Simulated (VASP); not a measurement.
# PbF2 in VASP: a series of runs

Runs on PbF2. Level: PBE. Tasks: single point.

Everything below comes from runs of VASP 6.6.1. Logs are shortened: lines on timing, memory, paths and dates and some standing lists are left out, and cuts for length are marked.

## 1. The cell of the first run

The cell holds a slab with vacuum, 9 atoms: a = 4.243 Å, b = 4.243 Å, c = 23.660 Å, α = 90.00°, β = 90.00°, γ = 120.00°.

## 2. Single point, PBE

Input file INCAR:

```
SYSTEM = PbF2
  PREC = Accurate
  ENCUT = 520
  EDIFF = 1E-7
  ISMEAR = 0
  SIGMA = 0.05
  LREAL = .FALSE.
  LASPH = .TRUE.
  NELM = 80
  ALGO = Normal
  ISIF = 2
  LWAVE = .FALSE.
  LCHARG = .FALSE.
  LDIPOL = .TRUE.
  IDIPOL = 3
  DIPOL = 0.5 0.5 0.500
  GGA = PE
  NBANDS = 52
```

Input file KPOINTS:

```
Automatic mesh
0
G
  9 9 1
  0 0 0
```

Input file POSCAR:

```
PbF2
1.0
    4.2427419478      0.0000000000      0.0000000000
   -2.1213709739      3.6743223085      0.0000000000
    0.0000000000      0.0000000000     23.6604607353
F Pb
6 3
Direct
    0.0000000000      0.0000000000      0.3255334829
    0.3333333333      0.6666666667      0.3934808429
    0.6666666667      0.3333333333      0.4611860948
    0.0000000000      0.0000000000      0.5388139135
    0.3333333333      0.6666666667      0.6065191559
    0.6666666667      0.3333333333      0.6744665014
    0.6666666667      0.3333333333      0.3553283577
    0.3333333333      0.6666666667      0.5000000083
    0.0000000000      0.0000000000      0.6446716427
```

Potentials or basis: VASP PAW PBE potentials, release 64 (F, Pb_d).

Started as:

```bash
$ cat potpaw_PBE.64/F/POTCAR potpaw_PBE.64/Pb_d/POTCAR > POTCAR
$ mpirun -np 1 vasp_std > vasp.out
```

OUTCAR:

```text
SYSTEM = PbF2
   PREC = Accurate
   ENCUT = 520
   EDIFF = 1E-7
   ISMEAR = 0
   LREAL = .FALSE.
   LASPH = .TRUE.
   NELM = 80
   ISIF = 2
   GGA = PE

 ion  position               nearest neighbor table
   1  0.000  0.000  0.326-   7 2.55   7 2.55   7 2.55
   2  0.333  0.667  0.393-   8 2.52   7 2.61   7 2.61   7 2.61
   3  0.667  0.333  0.461-   7 2.50   8 2.62   8 2.62   8 2.62
   4  0.000  0.000  0.539-   9 2.50   8 2.62   8 2.62   8 2.62
   5  0.333  0.667  0.607-   8 2.52   9 2.61   9 2.61   9 2.61
   6  0.667  0.333  0.674-   9 2.55   9 2.55   9 2.55
   7  0.667  0.333  0.355-   3 2.50   1 2.55   1 2.55   1 2.55   2 2.61   2 2.61   2 2.61
   8  0.333  0.667  0.500-   5 2.52   2 2.52   4 2.62   4 2.62   4 2.62   3 2.62   3 2.62   3 2.62

   9  0.000  0.000  0.645-   4 2.50   6 2.55   6 2.55   6 2.55   5 2.61   5 2.61   5 2.61

  LATTYP: Found a hexagonal cell.
 ALAT       =     4.2427419478
 C/A-ratio  =     5.5766909764

  Lattice vectors:

 A1 = (   4.2427419478,   0.0000000000,   0.0000000000)
 A2 = (  -2.1213709739,   3.6743223085,   0.0000000000)
 A3 = (   0.0000000000,   0.0000000000,  23.6604607353)

Analysis of symmetry for initial positions (statically):
=====================================================================
 Subroutine PRICEL returns:
 Original cell was already a primitive cell.

 Routine SETGRP: Setting up the symmetry group for a
 hexagonal supercell.

 Subroutine GETGRP returns: Found 12 space group operations
 (whereof  6 operations were pure point group operations)
 out of a pool of 24 trial point group operations.

The static configuration has the point symmetry C_3v.
 The point group associated with its full space group is D_3d.

Analysis of symmetry for dynamics (positions and initial velocities):
=====================================================================
 Subroutine PRICEL returns:
 Original cell was already a primitive cell.

 Routine SETGRP: Setting up the symmetry group for a
 hexagonal supercell.

 Subroutine GETGRP returns: Found 12 space group operations
 (whereof  6 operations were pure point group operations)
 out of a pool of 24 trial point group operations.

The dynamic configuration has the point symmetry C_3v.
[... 110 lines left out ...]
   TEBEG  =    0.0;   TEEND  =   0.0 temperature during run
   PSTRESS=    0.0 pullay stress
   NELECT =      84.0000    total number of electrons
   NUPDOWN=      -1.0000    fix difference up-down
   EMIN   =  10.00;   EMAX   =-10.00  energy-range for DOS
   EFERMI =   0.00;   METHOD = LEGACY
   ISMEAR =     0;   SIGMA  =   0.05  broadening in eV -4-tet -1-fermi 0-gaus
   EFERMI_NEDOS =   21; number of points for ismear=-14 and -15
   IALGO  =     38    algorithm
   IMIX   =      4    mixing-type and parameters
     AMIX     =   0.40;   BMIX     =  1.00
     AMIX_MAG =   1.60;   BMIX_MAG =  1.00
  volume/ion in A,a.u.               =      40.98       276.57
  Fermi-wavevector in a.u.,A,eV,Ry     =   0.999737  1.889228 13.598658  0.999473
  Thomas-Fermi vector in A             =   2.132047
   LORBIT       =      0    0 simple, 1 ext, 2 COOP (PROOUT), +10 PAW based schemes
   GGA     = PE    functional components
   LHFCALC =     F    Hartree Fock is set to
   AEXX    =    0.0000 exact exchange contribution
   IVDW    =     0    specifies the selected vdW correction
   LEPSILON=     F    determine dielectric tensor
   LRPA    =     F    only Hartree local field effects (RPA)
 non-spin polarized calculation
 Gauss-broadening in eV      SIGMA  =   0.05
  energy-cutoff  :      520.00
  volume of cell :      368.85
 maximum number of plane-waves:      9969
 NGX is ok and might be reduce to    32
   NGX = 15   NGY = 15   NGZ = 87

 dipolmoment           0.000000      0.000000      0.000000 electrons x Angstroem

 number of electron      83.9999989 magnetization

 dipolmoment           0.000000      0.000000     -0.000000 electrons x Angstroem

 Free energy of the ion-electron system (eV)
  ---------------------------------------------------
  ext. energy  EPLUGINS =         0.00000000
  ---------------------------------------------------
  free energy    TOTEN  =       -42.65319466 eV

  energy without entropy =      -42.65319466  energy(sigma->0) =      -42.65319466

 E-fermi :  -2.7955     XC(G=0):  -4.4656

 val. band max:       -3.0457644557   @ k =   0.3333   0.3333   0.0000
 cond. band min:       1.2006625816   @ k =   0.4444  -0.0000   0.0000
 fundamental gap:      4.2464270373
 Fermi energy:        -2.7954925368

 k-point     1 :       0.0000    0.0000    0.0000
  band No.  band energies     occupation
      1     -24.2649      2.00000
      2     -24.0437      2.00000
      3     -23.7462      2.00000
      4     -23.6960      2.00000
      5     -23.1262      2.00000
      6     -23.1230      2.00000
[... 649 lines left out ...]
     51       4.6635      0.00000
     52       6.4734      0.00000

------------------------ aborting loop because EDIFF is reached ----------------------------------------

 vacuum level on the upper side and lower side of the slab       (xc-potential included)        -0.058        -0.058

  FORCE on cell =-STRESS in cart. coord.  units (eV):
  Direction    XX          YY          ZZ          XY          YZ          ZX
  --------------------------------------------------------------------------------------
  -------------------------------------------------------------------------------------
  Total       -1.4173147     -1.4173147     -0.1810022      0.0000000      0.0000000      0.0000000
  in kB       -6.1564421     -6.1564421     -0.7862260      0.0000000      0.0000000      0.0000000
  external PRESSURE =      -4.3663701 kB  Pullay stress =       0.0000000 kB

 VOLUME and BASIS-vectors are now :
 -----------------------------------------------------------------------------
  energy-cutoff  :      520.00
  volume of cell :      368.85
      direct lattice vectors                 reciprocal lattice vectors
     4.242741948  0.000000000  0.000000000     0.235696635  0.136079516  0.000000000
    -2.121370974  3.674322308  0.000000000     0.000000000  0.272159031  0.000000000
     0.000000000  0.000000000 23.660460735     0.000000000  0.000000000  0.042264604

 POSITION                                       TOTAL-FORCE (eV/Angst)
 -----------------------------------------------------------------------------------
      0.00000      0.00000      7.70227         0.000000     -0.000000     -0.006222
     -0.00000      2.44955      9.30994        -0.000000      0.000000      0.010449
      2.12137      1.22477     10.91188        -0.000000     -0.000000      0.022536
      0.00000      0.00000     12.74859        -0.000000      0.000000     -0.022536
     -0.00000      2.44955     14.35052         0.000000     -0.000000     -0.010449
      2.12137      1.22477     15.95819        -0.000000      0.000000      0.006222
      2.12137      1.22477      8.40723        -0.000000      0.000000     -0.022626
     -0.00000      2.44955     11.83023        -0.000000     -0.000000     -0.000000
      0.00000      0.00000     15.25323         0.000000      0.000000      0.022626
 -----------------------------------------------------------------------------------
    total drift:                               -0.000000      0.000000      0.000208

  FREE ENERGIE OF THE ION-ELECTRON SYSTEM (eV)
  ---------------------------------------------------
  free  energy   TOTEN  =       -42.6531946591 eV

  energy  without entropy=      -42.6531946591  energy(sigma->0) =      -42.65319466

 vacuum level on the upper side and lower side of the slab         3.602         3.602
```

stdout:

```text
POSCAR found type information on POSCAR F Pb
 POSCAR found :  2 types and       9 ions
 scaLAPACK will be used
 LDA part: xc-table for (Slater+PW92), standard interpolation
 POSCAR, INCAR and KPOINTS ok, starting setup
 FFT: planning ... GRIDC
 FFT: planning ... GRID_SOFT
 FFT: planning ... GRID
 WAVECAR not read
 entering main loop
```

Wall time 4.4 min (1 thread of Intel Xeon 6975P-C (Granite Rapids), shared host); peak memory 0.52 GiB.

What came out:

```yaml
Free_energy: -42.6532 eV
Largest_force: 0.023 eV/Å
Band_gap_on_the_k_mesh: 4.25 eV (least direct gap 4.34 eV)
```

Forces on the atoms (eV/Å):
```
F    0.000  0.000 -0.006
F    0.000  0.000  0.010
F    0.000  0.000  0.023
F    0.000  0.000 -0.023
F    0.000  0.000 -0.010
F    0.000  0.000  0.006
Pb   0.000  0.000 -0.023
Pb   0.000  0.000  0.000
Pb   0.000  0.000  0.023
```

Caveat: spin-orbit coupling is left out, which moves the levels of the heavy elements.

## 3. Single point, PBE

Input file INCAR:

```
SYSTEM = PbF2
ALGO = Normal
DIPOL = 0.5 0.5 0.500
EDIFF = 1E-7
ENCUT = 520
GGA = PE
IDIPOL = 3
ISIF = 2
ISMEAR = -1
LASPH = .TRUE.
LCHARG = .FALSE.
LDIPOL = .TRUE.
LREAL = .FALSE.
LWAVE = .FALSE.
NBANDS = 52
NELM = 100
PREC = Accurate
SIGMA = 0.025
```

Input file KPOINTS:

```
k-points
0
G
  9 9 1
  0 0 0
```

Input file POSCAR:

```
PbF2
1.0
    4.2427419478      0.0000000000      0.0000000000
   -2.1213709739      3.6743223085      0.0000000000
    0.0000000000      0.0000000000     23.6604607353
F Pb
6 3
Direct
    0.0000000000      0.0000000000      0.3169845289
    0.3333333333      0.6666666667      0.3901907173
    0.6666666667      0.3333333333      0.4633969058
    0.0000000000      0.0000000000      0.5366030942
    0.3333333333      0.6666666667      0.6098092827
    0.6666666667      0.3333333333      0.6830154711
    0.6666666667      0.3333333333      0.3535876231
    0.3333333333      0.6666666667      0.5000000000
    0.0000000000      0.0000000000      0.6464123769
```

Potentials or basis: VASP PAW PBE potentials, release 64 (F, Pb_d).

Started as:

```bash
$ cat potpaw_PBE.64/F/POTCAR potpaw_PBE.64/Pb_d/POTCAR > POTCAR
$ mpirun -np 1 vasp_std > vasp.out
```

It took 4.8 min on 1 thread of Intel Xeon 6975P-C (Granite Rapids), shared host; peak memory 0.52 GiB.

The run converged. Its results:

| Quantity | Value |
| --- | --- |
| Free energy | -42.5863 eV |
| Largest force | 0.285 eV/Å |
| Band gap on the k mesh | 4.27 eV (least direct gap 4.36 eV) |

Forces on the atoms (eV/Å):
```
F    0.000  0.000  0.285
F    0.000  0.000  0.174
F    0.000  0.000 -0.172
F    0.000  0.000  0.172
F    0.000  0.000 -0.174
F    0.000  0.000 -0.285
Pb   0.000  0.000 -0.246
Pb   0.000  0.000  0.000
Pb   0.000  0.000  0.246
```

Levels at points of the mesh, in eV from the valence-band top:
```tsv
k point	band 40	band 41	band 42	band 43	band 44	band 45
(0.00, 0.00, 0.00)	-1.05	-0.99	-0.65	4.35	4.46	5.53
```

Caveat: spin-orbit coupling is left out, which moves the levels of the heavy elements.

## 4. Single point, PBE

Input file INCAR:

```
  PREC = Accurate
  ENCUT = 520
  EDIFF = 1E-6
  ISMEAR = 0
  SIGMA = 0.05
  LREAL = False
  LASPH = True
  NELM = 100
  ALGO = Normal
  ISIF = 2
  LWAVE = False
  LCHARG = False
  GGA = PE
  NBANDS = 52
```

Input file KPOINTS:

```
regular mesh
0
Gamma
  9 9 1
```

POSCAR is that of step 3.

Started as:

```bash
$ cat potpaw_PBE.64/F/POTCAR potpaw_PBE.64/Pb_d/POTCAR > POTCAR
$ mpirun -np 1 vasp_std > vasp.out
```

Run time: 4.5 min. Hardware: 1 thread of Intel Xeon 6975P-C (Granite Rapids), shared host; peak memory 0.51 GiB.

It converged, with:

| Item | Value |
| --- | --- |
| Free energy | -42.5863 eV |
| Largest force | 0.285 eV/Å |
| Band gap on the k mesh | 4.27 eV (least direct gap 4.36 eV) |

Forces in eV/Å, atoms in the order of the input:
```
F    0.000  0.000  0.285
F    0.000  0.000  0.174
F    0.000  0.000 -0.172
F    0.000  0.000  0.172
F    0.000  0.000 -0.174
F    0.000  0.000 -0.285
Pb   0.000  0.000 -0.246
Pb   0.000  0.000  0.000
Pb   0.000  0.000  0.246
```

Levels at points of the mesh, in eV from the valence-band top:
| k point | band 40 | band 41 | band 42 | band 43 | band 44 | band 45 |
| --- | --- | --- | --- | --- | --- | --- |
| (0.00, 0.00, 0.00) | -1.05 | -0.99 | -0.65 | 4.35 | 4.46 | 5.53 |

Caveat: there is no dipole correction, which matters where the two faces differ; spin-orbit coupling is left out, which moves the levels of the heavy elements.

## 5. Overview

| cell | smearing | dipole correction | gap on the mesh (eV) | largest force (eV/Å) |
| --- | --- | --- | --- | --- |
| as given, atomic positions A | gaussian 0.05 eV | yes | 4.25 | 0.02 |
| as given, atomic positions B | fermi-dirac 0.025 eV | yes | 4.27 | 0.29 |
| as given, atomic positions B | gaussian 0.05 eV | no | 4.27 | 0.29 |

Alike in all rows: task single point; level PBE; potentials or basis VASP PAW PBE potentials, release 64 (F, Pb_d); no spin polarisation; k mesh 9 × 9 × 1; cutoff (eV) 520.

Caveats: spin-orbit coupling is left out, which moves the levels of the heavy elements; there is no dipole correction, which matters where the two faces differ (at least some runs).

Total energies depend on the potentials used, so only differences within one code and one set of settings carry meaning.
